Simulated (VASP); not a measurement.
Crystal: In2TeH2.

```xyz
5
Lattice="1.6565 -8.5196 0.0000 1.6565 8.5196 0.0000 0.0000 0.0000 3.3137" Properties=species:S:1:pos:R:3 pbc="T T T"
In    1.6565    2.6881    1.6569
In    1.6565   -2.6881    1.6569
Te    0.0000    0.0000    0.0000
H     1.6565    5.2695    0.0000
H     1.6565   -5.2695    0.0000
```

The cell was generated, and may not be a known phase.

```yaml
Program: VASP 6.6.1
Task: relaxation of cell and atoms
Functional: PBE
Potentials_or_basis: VASP PAW PBE potentials, release 64 (In_d, Te, H)
Cutoff: 600 eV
k_mesh: 6 × 6 × 6
Occupations: gaussian, width 0.1 eV
Spin: no spin polarisation
```

At the start: pressure 0.2 GPa; volume 18.71 Å³/atom.

Task: How do energy, volume and symmetry change on relaxing?

Result: Over 13 steps the energy falls by 6.8 meV/atom and the volume is 19.27 Å³/atom (+3.0 %); space group Cmmm (No. 65, to 0.1 Å) before and after.

Step by step:
```tsv
step	energy change (eV)	largest force (eV/Å)	pressure (GPa)	volume (Å³)
1	0.0000	0.1109	0.15	93.53
2	-0.0131	0.0812	0.26	93.76
3	-0.0230	0.0797	0.43	94.18
4	-0.0232	0.0797	0.48	94.23
5	-0.0268	0.0798	0.08	95.42
6	-0.0272	0.0800	-0.25	96.38
7	-0.0273	0.0799	-0.17	96.13
8	-0.0287	0.0699	-0.11	96.06
9	-0.0307	0.0455	0.04	95.88
10	-0.0290	0.0320	0.41	95.51
11	-0.0310	0.0319	0.14	95.78
12	-0.0320	0.0247	0.10	95.92
13	-0.0338	0.0307	-0.06	96.35
```

Final structure:
```
CELL_PARAMETERS angstrom
1.65256 -8.89394 0.00000
1.65256 8.89394 0.00000
0.00000 0.00000 3.27779
ATOMIC_POSITIONS crystal
In 0.34428 0.65572 0.50000
In 0.65572 0.34428 0.50000
Te 0.00000 0.00000 0.00000
H 0.18547 0.81453 0.00000
H 0.81453 0.18547 0.00000
```

Time and hardware: the PBE cell relaxation behind this (5 atoms in its input) took 18 min of wall time on one MPI rank of Intel Xeon 6975P-C (Granite Rapids). The command was `mpirun -np 1 vasp_std > vasp.out`. The host was shared with other jobs.
